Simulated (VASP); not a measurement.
## Sn8O16F (a cell with a defect): single point with r2SCAN

The system is Sn8O16F (a cell with a defect).

```
CELL_PARAMETERS angstrom
4.82746 4.82746 0.00000
-4.82746 4.82746 0.00000
0.00000 0.00000 6.47591
ATOMIC_POSITIONS crystal
Sn 0.99672 0.50322 0.24286
Sn 0.49273 0.99861 0.24307
Sn 0.98718 0.99677 0.99449
Sn 0.50060 0.50035 0.00052
Sn 0.00425 0.50558 0.74409
Sn 0.48910 0.99927 0.74100
Sn 0.98861 0.00670 0.49454
Sn 0.50419 0.50586 0.50364
O 0.98703 0.81057 0.24852
O 0.57143 0.31684 0.26604
O 0.96838 0.19547 0.24342
O 0.49859 0.69335 0.25009
O 0.29123 0.93457 0.97827
O 0.80738 0.50996 0.99051
O 0.19156 0.53585 0.99330
O 0.67935 0.00208 0.99246
O 0.98363 0.81132 0.73819
O 0.49520 0.30651 0.75043
O 0.00012 0.19700 0.74984
O 0.50356 0.69256 0.74735
O 0.29742 0.00554 0.48987
O 0.81207 0.50756 0.49927
O 0.19678 0.49446 0.48979
O 0.68253 0.99351 0.49658
F 0.31144 0.22389 0.11744
```

| Property | Result |
| --- | --- |
| Program | VASP 6.6.1 |
| Task | single point |
| Functional | r2SCAN |
| Potentials or basis | VASP PAW PBE potentials, release 64 (Sn_d, O, F) |
| Cutoff | 580 eV |
| k mesh | 1 × 1 × 1, shifted |
| Occupations | fermi-dirac, width 0.01 eV |
| Spin | collinear spin |
| Starting moments | [0.0, 0.0, 0.0, 0.0, 0.0, 0.0, 0.0, 0.0, 0.0, 0.44, 0.02, 0.0, 0.31, 0.0, 0.02, 0.0, 0.01, 0.0, 0.0, 0.01, 0.0, 0.05, 0.0, 0.0, 0.27] μB |
| Fixed moment | 1 μB |

```
Pressure                                              : -4.0 GPa
Largest force                                         : 0.299 eV/Å
Net moment                                            : 1.00 μB per cell
Site moments                                          : Sn -0.00, -0.01 (each value once); O -0.00, +0.37, +0.02, +0.26, +0.00, +0.01, +0.04 (each value once); F +0.23 μB
Valence electrons inside the program's atomic spheres : Sn 12.20, 12.15, 12.19, 12.24, 12.23, 12.28 (each value once); O 5.08, 4.99, 5.06, 5.00, 5.09, 5.07 (each value once); F 6.09
```

Forces in eV/Å, atoms in the order of the input:
```
Sn  -0.031  0.030 -0.029
Sn   0.088 -0.081 -0.033
Sn   0.040 -0.027 -0.003
Sn  -0.115  0.053 -0.106
Sn  -0.096  0.032  0.042
Sn   0.102 -0.045  0.034
Sn   0.011 -0.085 -0.008
Sn  -0.033  0.127  0.107
O   -0.006  0.025 -0.006
O   -0.164 -0.221 -0.048
O    0.083  0.069  0.000
O    0.047 -0.040  0.005
O   -0.162  0.172  0.009
O    0.005 -0.056  0.024
O    0.088 -0.127 -0.011
O   -0.049 -0.039  0.022
O    0.004  0.044 -0.004
O   -0.004 -0.015 -0.001
O    0.006 -0.012  0.003
O    0.002 -0.033 -0.049
O    0.012  0.035 -0.032
O    0.027 -0.036 -0.002
O    0.011  0.027 -0.009
O   -0.070  0.018 -0.011
F    0.208  0.186  0.107
```

Stress tensor (GPa, compression positive):
```
-4.07 -0.48 -0.14
-0.48 -3.32  0.52
-0.14  0.52 -4.75
```

Wall time 13 min on 1 thread of Intel(R) Xeon(R) Platinum 8488C (Sapphire Rapids) (shared host), peak memory 0.61 GiB.

Caveat: the PAW data sets were made with another functional, which shifts forces and pressure a little; the total moment is fixed, so each spin has its own Fermi level and the state may be an excited one.
